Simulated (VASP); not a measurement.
Set up this calculation in VASP 6.6.1, as the native input.

| Quantity | Value |
| --- | --- |
| Task | single point |
| Functional | HSE06 |
| Potentials or basis | VASP PAW PBE potentials, release 64 (S, Mo_sv) |
| Cutoff | 400 eV |
| k mesh | 6 × 6 × 1 |
| Occupations | gaussian, width 0.03 eV |
| Spin | no spin polarisation |
| Dipole correction | yes |
| Grid for exact exchange (PRECFOCK) | Normal |
| Further INCAR settings | ALGO = Normal; EDIFF = 1e-06; NBANDS = 20 |
| Share of exact exchange | 0.25 |
| Screening parameter | 0.2079 1/Å |

The system is MoS2, a sheet with vacuum.

```xyz
3
Lattice="3.1725 0.0000 0.0000 -1.5862 2.7474 0.0000 0.0000 0.0000 19.1114" Properties=species:S:1:pos:R:3 pbc="T T T"
S     1.5862    0.9158    8.0000
S     1.5862    0.9158   11.1114
Mo    0.0000    1.8316    9.5557
```

These files were run (other wordings do the same):

POSCAR

```
MoS2
1.0
    3.1724515316      0.0000000000      0.0000000000
   -1.5862257658      2.7474236186      0.0000000000
    0.0000000000      0.0000000000     19.1113825100
S Mo
2 1
Direct
    0.6666666667      0.3333333333      0.4185987066
    0.6666666667      0.3333333333      0.5814012934
    0.3333333333      0.6666666667      0.5000000000
```

INCAR.step1

```
ALGO     = Normal         # electronic algorithm
DIPOL    = 0.5 0.5 0.500
EDIFF    = 1E-5           # SCF threshold, eV
ENCUT    = 400            # plane-wave cutoff, eV
GGA      = PE             # functional
GGA_COMPAT= F            
IDIPOL   = 3            
ISIF     = 2              # what is computed and relaxed
ISMEAR   = 0              # smearing method
LASPH    = T              # aspherical terms in the spheres
LCHARG   = F              # write CHGCAR
LDIPOL   = T            
LREAL    = F              # projectors in reciprocal space
LWAVE    = T              # write WAVECAR
NBANDS   = 20             # bands
NELM     = 120            # most SCF steps
NELMDL   = -8           
PREC     = Accurate       # precision mode
SIGMA    = 0.03           # smearing width, eV
```

INCAR.step2

```
ALGO     = Normal         # electronic algorithm
DIPOL    = 0.5 0.5 0.500
EDIFF    = 1E-6           # SCF threshold, eV
ENCUT    = 400            # plane-wave cutoff, eV
GGA      = PE             # functional
GGA_COMPAT= F            
HFSCREEN = 0.2079         # screening, 1/A
IDIPOL   = 3            
ISIF     = 2              # what is computed and relaxed
ISMEAR   = 0              # smearing method
ISTART   = 1            
LASPH    = T              # aspherical terms in the spheres
LCHARG   = F              # write CHGCAR
LDIPOL   = T            
LHFCALC  = T              # exact exchange
LREAL    = F              # projectors in reciprocal space
LWAVE    = F              # write WAVECAR
NBANDS   = 20             # bands
NELM     = 120            # most SCF steps
PREC     = Accurate       # precision mode
PRECFOCK = Normal       
SIGMA    = 0.03           # smearing width, eV
```

KPOINTS

```
k-points
0
Gamma
  6 6 1
```

Potentials or basis: VASP PAW PBE potentials, release 64 (S, Mo_sv).

Launch:

```sh
$ cat potpaw_PBE.64/S/POTCAR potpaw_PBE.64/Mo_sv/POTCAR > POTCAR
$ cp INCAR.step1 INCAR
$ mpirun -np 1 vasp_std > vasp.out
$ cp INCAR.step2 INCAR
$ mpirun -np 1 vasp_std > vasp.out
```

It gave:

| Item | Value |
| --- | --- |
| Largest force | 0.335 eV/Å |
| Band gap on the k mesh | 2.17 eV |

Caveat: the PAW data sets were made with another functional, which shifts forces and pressure a little.

It took 25 min on 1 thread of Oxide Virtual Turin-like Processor, on a shared host, peak memory 0.33 GiB.
